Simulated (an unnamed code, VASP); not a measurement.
# Li26AgF27 in VASP and in the unnamed code

```
Ag Li F
1.0
     0.00000    6.04200    6.04200
     6.04200    0.00000    6.04200
     6.04200    6.04200    0.00000
Ag Li F
1 26 27
Cartesian
  0.0000 0.0000 0.0000
  2.0140 2.0140 0.0000
  4.0280 4.0280 0.0000
  2.0140 0.0000 2.0140
  4.0280 2.0140 2.0140
  6.0420 4.0280 2.0140
  4.0280 0.0000 4.0280
  6.0420 2.0140 4.0280
  8.0560 4.0280 4.0280
  0.0000 2.0140 2.0140
  2.0140 4.0280 2.0140
  4.0280 6.0420 2.0140
  2.0140 2.0140 4.0280
  4.0280 4.0280 4.0280
  6.0420 6.0420 4.0280
  4.0280 2.0140 6.0420
  6.0420 4.0280 6.0420
  8.0560 6.0420 6.0420
  0.0000 4.0280 4.0280
  2.0140 6.0420 4.0280
  4.0280 8.0560 4.0280
  2.0140 4.0280 6.0420
  4.0280 6.0420 6.0420
  6.0420 8.0560 6.0420
  4.0280 4.0280 8.0560
  6.0420 6.0420 8.0560
  8.0560 8.0560 8.0560
  2.0140 2.0140 2.0140
  4.0280 4.0280 2.0140
  6.0420 6.0420 2.0140
  4.0280 2.0140 4.0280
  6.0420 4.0280 4.0280
  8.0560 6.0420 4.0280
  6.0420 2.0140 6.0420
  8.0560 4.0280 6.0420
  10.0700 6.0420 6.0420
  2.0140 4.0280 4.0280
  4.0280 6.0420 4.0280
  6.0420 8.0560 4.0280
  4.0280 4.0280 6.0420
  6.0420 6.0420 6.0420
  8.0560 8.0560 6.0420
  6.0420 4.0280 8.0560
  8.0560 6.0420 8.0560
  10.0700 8.0560 8.0560
  2.0140 6.0420 6.0420
  4.0280 8.0560 6.0420
  6.0420 10.0700 6.0420
  4.0280 6.0420 8.0560
  6.0420 8.0560 8.0560
  8.0560 10.0700 8.0560
  6.0420 6.0420 10.0700
  8.0560 8.0560 10.0700
  10.0700 10.0700 10.0700
```

Alike in both runs: task relaxation of the atoms; functional PBE; k mesh 3 × 3 × 3; occupations fermi-dirac, width 0.01 eV; no spin polarisation.

|  | VASP | unnamed code |
| --- | --- | --- |
| version | VASP 6.6.1 | unnamed code |
| potentials or method | VASP PAW PBE potentials, release 64 (Ag, Li_sv, F) | plane-wave PAW, scalar-relativistic |
| plane-wave cutoff (eV) | 520 | 420 |
| valence electrons in the cell | 278 | 286 |

```tsv
	VASP	unnamed code	unnamed code less VASP
gap on the k mesh at the Fermi level, each at its own relaxed structure (eV)	4.44	4.47	+0.027
```

VASP's potentials hold 278 valence electrons a cell and the unnamed code's 286, so a difference there can come from the potentials and not from the codes. The unnamed code's warnings: stress scf threshold loose.

Noted on VASP's run: the cutoff is under 1.25 times that of the potentials, so the pressure is a little rough.

Run times:

|  | VASP | unnamed code |
| --- | --- | --- |
| wall time | not given | 173 s |
| run on | 1 MPI rank | 1 thread |
| processor | Intel Xeon 8481C | Arm Neoverse V1 |
| GPUs | 1 NVIDIA H100 GPU | none |
| launch command | `mpirun -np 1 vasp_std > vasp.out` | `dft run input.yaml --threads 1 --pin off --max-ram 3072MiB --backend cpu --events-out ev --progress --plain --runs-dir out` |

Each run was timed once on a shared host, so it is rough. The unnamed code's time covers its whole relaxation, of 6 steps. The unnamed code was a development build. These times show the scale of the cost.
